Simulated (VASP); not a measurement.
# Cu in VASP: relaxation of the atoms with PBE

Aim: the relaxation of the atoms of Cu with PBE.

All numbers are computed with VASP 6.6.1; they aren't measurements. Logs are shortened: lines on timing, memory, paths and dates and some standing lists are left out, and cuts for length are marked.

## Step 1: The cell of the first run

The cell holds a slab with vacuum, 6 atoms: a = 2.556 Å, b = 2.556 Å, c = 25.436 Å, α = 90.00°, β = 90.00°, γ = 120.00°.

## Step 2: Relaxation of the atoms, PBE

INCAR

```
SYSTEM = Cu
ALGO = Normal ; DIPOL = 0.5 0.5 0.500
EDIFF = 1E-6 ; EDIFFG = -0.02
ENCUT = 520 ; GGA = PE
IBRION = 2 ; IDIPOL = 3
ISIF = 2 ; ISMEAR = -1
LASPH = .True. ; LCHARG = .False.
LDIPOL = .True. ; LREAL = .False.
LWAVE = .False. ; NELM = 60
NSW = 60 ; PREC = Accurate
SIGMA = 0.05
```

KPOINTS

```
k-points
0
Gamma
  12 12 1
  0 0 0
```

POSCAR

```
Cu
1.0
    2.5561910140      0.0000000000      0.0000000000
   -1.2780955070      2.2137263550      0.0000000000
    0.0000000000      0.0000000000     25.4356061156
Cu
6
Selective dynamics
Direct
    0.6666666667      0.3333333333      0.2948622481  F F F
    0.3333333333      0.6666666667      0.3769173488  F F F
    0.0000000000      0.0000000000      0.4589724496  F F F
    0.6666666667      0.3333333333      0.5410275504  T T T
    0.3333333333      0.6666666667      0.6230826512  T T T
    0.0000000000      0.0000000000      0.7051377519  T T T
```

Potentials or basis: VASP PAW PBE potentials, release 64 (Cu).

Run with:

```sh
$ cat potpaw_PBE.64/Cu/POTCAR > POTCAR
$ mpirun -np 1 vasp_std > vasp.out
```

OUTCAR:

```text
SYSTEM = Cu
   EDIFF = 1E-6
   EDIFFG = -0.02
   ENCUT = 520
   GGA = PE
   IBRION = 2
   ISIF = 2
   ISMEAR = -1
   LASPH = .True.
   LREAL = .False.
   NELM = 60
   NSW = 60
   PREC = Accurate

 ion  position               nearest neighbor table
   1  0.667  0.333  0.295-   2 2.56   2 2.56   2 2.56
   2  0.333  0.667  0.377-   1 2.56   1 2.56   1 2.56   3 2.56   3 2.56   3 2.56
   3  0.000  0.000  0.459-   2 2.56   4 2.56   2 2.56   4 2.56   2 2.56   4 2.56
   4  0.667  0.333  0.541-   5 2.56   5 2.56   3 2.56   3 2.56   3 2.56   5 2.56
   5  0.333  0.667  0.623-   6 2.56   6 2.56   6 2.56   4 2.56   4 2.56   4 2.56
   6  0.000  0.000  0.705-   5 2.56   5 2.56   5 2.56

  LATTYP: Found a hexagonal cell.
 ALAT       =     2.5561910140
 C/A-ratio  =     9.9505889725

  Lattice vectors:

 A1 = (   2.5561910140,   0.0000000000,   0.0000000000)
 A2 = (  -1.2780955070,   2.2137263550,   0.0000000000)
 A3 = (   0.0000000000,   0.0000000000,  25.4356061156)

Analysis of symmetry for initial positions (statically):
=====================================================================
 Subroutine PRICEL returns:
 Original cell was already a primitive cell.

 Routine SETGRP: Setting up the symmetry group for a
 hexagonal supercell.

 Subroutine GETGRP returns: Found 12 space group operations
 (whereof  6 operations were pure point group operations)
 out of a pool of 24 trial point group operations.

The static configuration has the point symmetry C_3v.
 The point group associated with its full space group is D_3d.

Analysis of symmetry for dynamics (positions and initial velocities):
=====================================================================
 Subroutine PRICEL returns:
 Original cell was already a primitive cell.

 Routine SETGRP: Setting up the symmetry group for a
 hexagonal supercell.

 Subroutine GETGRP returns: Found 12 space group operations
 (whereof  6 operations were pure point group operations)
 out of a pool of 24 trial point group operations.

The dynamic configuration has the point symmetry C_3v.
 The point group associated with its full space group is D_3d.

Analysis of constrained symmetry for selective dynamics:
=====================================================================
 Subroutine PRICEL returns:
 Original cell was already a primitive cell.

 Routine SETGRP: Setting up the symmetry group for a
 hexagonal supercell.

 Subroutine GETGRP returns: Found  6 space group operations
 (whereof  6 operations were pure point group operations)
 out of a pool of 24 trial point group operations.

The constrained configuration has the point symmetry C_3v.

 Subroutine INISYM returns: Found  6 space group operations
 (whereof  6 operations are pure point group operations),
 and found     1 'primitive' translations

----------------------------------------------------------------------------------------

                                     Primitive cell

  volume of cell :     143.9327

  direct lattice vectors                    reciprocal lattice vectors
     2.556191014  0.000000000  0.000000000     0.391207071  0.225863508  0.000000000
    -1.278095507  2.213726355  0.000000000     0.000000000  0.451727016  0.000000000
     0.000000000  0.000000000 25.435606116     0.000000000  0.000000000  0.039314966

  length of vectors
     2.556191014  2.556191014 25.435606116     0.451727016  0.451727016  0.039314966

  position of ions in fractional coordinates (direct lattice)
     0.666666667  0.333333333  0.294862248
     0.333333333  0.666666667  0.376917349
     0.000000000  0.000000000  0.458972450
[... 95 lines left out ...]
   IALGO  =     38    algorithm
   IMIX   =      4    mixing-type and parameters
     AMIX     =   0.40;   BMIX     =  1.00
     AMIX_MAG =   1.60;   BMIX_MAG =  1.00
  volume/ion in A,a.u.               =      23.99       161.88
  Fermi-wavevector in a.u.,A,eV,Ry     =   1.262418  2.385623 21.683580  1.593698
  Thomas-Fermi vector in A             =   2.395827
   LORBIT       =      0    0 simple, 1 ext, 2 COOP (PROOUT), +10 PAW based schemes
   GGA     = PE    functional components
   LHFCALC =     F    Hartree Fock is set to
   AEXX    =    0.0000 exact exchange contribution
   IVDW    =     0    specifies the selected vdW correction
   LEPSILON=     F    determine dielectric tensor
   LRPA    =     F    only Hartree local field effects (RPA)
 conjugate gradient relaxation of ions
 non-spin polarized calculation
  energy-cutoff  :      520.00
  volume of cell :      143.93
 maximum number of plane-waves:      3899
 NGX is ok and might be reduce to    20

--------------------------------------- Ionic step        1  -------------------------------------------

 number of electron      66.0000005 magnetization

 Free energy of the ion-electron system (eV)
  ---------------------------------------------------
  ext. energy  EPLUGINS =         0.00000000
  ---------------------------------------------------
  free energy    TOTEN  =       -21.43758161 eV

  energy without entropy =      -21.41360206  energy(sigma->0) =      -21.42559184

------------------------ aborting loop because EDIFF is reached ----------------------------------------

  FORCE on cell =-STRESS in cart. coord.  units (eV):
  Direction    XX          YY          ZZ          XY          YZ          ZX
  --------------------------------------------------------------------------------------
  -------------------------------------------------------------------------------------
  Total        0.0142547      0.0142547     -0.0797047      0.0000000      0.0000000      0.0000000
  in kB        0.1586749      0.1586749     -0.8872277      0.0000000      0.0000000      0.0000000
  external PRESSURE =      -0.1899593 kB  Pullay stress =       0.0000000 kB

 VOLUME and BASIS-vectors are now :
 -----------------------------------------------------------------------------
  energy-cutoff  :      520.00
  volume of cell :      143.93
      direct lattice vectors                 reciprocal lattice vectors
     2.556191014  0.000000000  0.000000000     0.391207071  0.225863508  0.000000000
    -1.278095507  2.213726355  0.000000000     0.000000000  0.451727016  0.000000000
     0.000000000  0.000000000 25.435606116     0.000000000  0.000000000  0.039314966

 POSITION                                       TOTAL-FORCE (eV/Angst)
 -----------------------------------------------------------------------------------
      1.27810      0.73791      7.50000         0.000000     -0.000000      0.019017
     -0.00000      1.47582      9.58712        -0.000000      0.000000     -0.024403
      0.00000      0.00000     11.67424        -0.000000     -0.000000     -0.006596
      1.27810      0.73791     13.76136         0.000000     -0.000000      0.004962
     -0.00000      1.47582     15.84848         0.000000      0.000000      0.024411
      0.00000      0.00000     17.93561        -0.000000     -0.000000     -0.017392
 -----------------------------------------------------------------------------------
    total drift:                               -0.000000     -0.000000     -0.000027

  FREE ENERGIE OF THE ION-ELECTRON SYSTEM (eV)
  ---------------------------------------------------
  free  energy   TOTEN  =       -21.4375816077 eV

  energy  without entropy=      -21.4136020637  energy(sigma->0) =      -21.42559184

 dipolmoment           0.000000      0.000000     -0.000061 electrons x Angstroem

--------------------------------------- Ionic step        2  -------------------------------------------

 number of electron      66.0000003 magnetization

 dipolmoment           0.000000      0.000000      0.000009 electrons x Angstroem

 Free energy of the ion-electron system (eV)
  ---------------------------------------------------
  ext. energy  EPLUGINS =         0.00000000
  ---------------------------------------------------
  free energy    TOTEN  =       -21.43761791 eV

  energy without entropy =      -21.41366588  energy(sigma->0) =      -21.42564189

 E-fermi :   1.4398     XC(G=0):  -6.9780

 val. band max:        1.4133282138   @ k =   0.2500   0.2500   0.0000
 cond. band min:       1.4948763378   @ k =   0.4167   0.0833   0.0000
 fundamental gap:      0.0815481240
 Fermi energy:         1.4397863407

 k-point     1 :       0.0000    0.0000    0.0000
  band No.  band energies     occupation
      1      -7.7289      2.00000
      2      -7.1052      2.00000
      3      -6.1119      2.00000
      4      -4.9419      2.00000
      5      -4.0246      2.00000
      6      -3.7038      2.00000
[... 787 lines left out ...]
     38       6.6005      0.00000
     39       6.6013      0.00000

------------------------ aborting loop because EDIFF is reached ----------------------------------------

 vacuum level on the upper side and lower side of the slab       (xc-potential included)        -0.080        -0.080

  FORCE on cell =-STRESS in cart. coord.  units (eV):
  Direction    XX          YY          ZZ          XY          YZ          ZX
  --------------------------------------------------------------------------------------
  -------------------------------------------------------------------------------------
  Total        0.0180936      0.0180936     -0.0744072     -0.0000000     -0.0000000      0.0000000
  in kB        0.2014073      0.2014073     -0.8282586     -0.0000000     -0.0000000      0.0000000
  external PRESSURE =      -0.1418146 kB  Pullay stress =       0.0000000 kB

 VOLUME and BASIS-vectors are now :
 -----------------------------------------------------------------------------
  energy-cutoff  :      520.00
  volume of cell :      143.93
      direct lattice vectors                 reciprocal lattice vectors
     2.556191014  0.000000000  0.000000000     0.391207071  0.225863508  0.000000000
    -1.278095507  2.213726355  0.000000000     0.000000000  0.451727016  0.000000000
     0.000000000  0.000000000 25.435606116     0.000000000  0.000000000  0.039314966

 POSITION                                       TOTAL-FORCE (eV/Angst)
 -----------------------------------------------------------------------------------
      1.27810      0.73791      7.50000        -0.000000      0.000000      0.019187
     -0.00000      1.47582      9.58712         0.000000     -0.000000     -0.024058
      0.00000      0.00000     11.67424        -0.000000      0.000000     -0.005037
      1.27810      0.73791     13.76160        -0.000000      0.000000      0.007059
     -0.00000      1.47582     15.84966         0.000000     -0.000000      0.009796
      1.27810      2.21373     17.93477        -0.000000     -0.000000     -0.006948
 -----------------------------------------------------------------------------------
    total drift:                               -0.000000     -0.000000      0.000359

  FREE ENERGIE OF THE ION-ELECTRON SYSTEM (eV)
  ---------------------------------------------------
  free  energy   TOTEN  =       -21.4376179089 eV

  energy  without entropy=      -21.4136658760  energy(sigma->0) =      -21.42564189

 reached required accuracy - stopping structural energy minimisation

 vacuum level on the upper side and lower side of the slab         6.014         6.018
```

It took 4.3 min on 1 thread of Intel Xeon (Emerald Rapids), shared host; peak memory 0.3 GiB.

Results:

- Free energy: -21.4376 eV
- Energy gained by relaxing: 0.0 meV/atom
- Ionic steps: 2
- Band gap on the k mesh: zero (bands 33 and 34 overlap by 5.00 eV)

Final structure:
```
CELL_PARAMETERS angstrom
2.55619 0.00000 0.00000
-1.27810 2.21373 0.00000
0.00000 0.00000 25.43561
ATOMIC_POSITIONS crystal
Cu 0.66667 0.33333 0.29486
Cu 0.33333 0.66667 0.37692
Cu 0.00000 0.00000 0.45897
Cu 0.66667 0.33333 0.54104
Cu 0.33333 0.66667 0.62313
Cu 0.00000 0.00000 0.70510
```

Levels at points of the mesh, in eV from the Fermi level:
| k point | band 29 | band 30 | band 31 | band 32 | band 33 | band 34 | band 35 | band 36 | band 37 | band 38 |
| --- | --- | --- | --- | --- | --- | --- | --- | --- | --- | --- |
| (0.00, 0.00, 0.00) | -2.10 | -1.91 | -1.91 | -1.74 | -1.74 | -1.67 | -1.67 | -0.93 | -0.43 | 4.11 |
| (0.50, 0.00, 0.00) | -1.44 | -1.44 | -0.54 | 0.22 | 0.79 | 1.15 | 1.40 | 1.49 | 3.98 | 4.62 |

The gap in the log of VASP goes by the Fermi energy; the results here count the filled bands.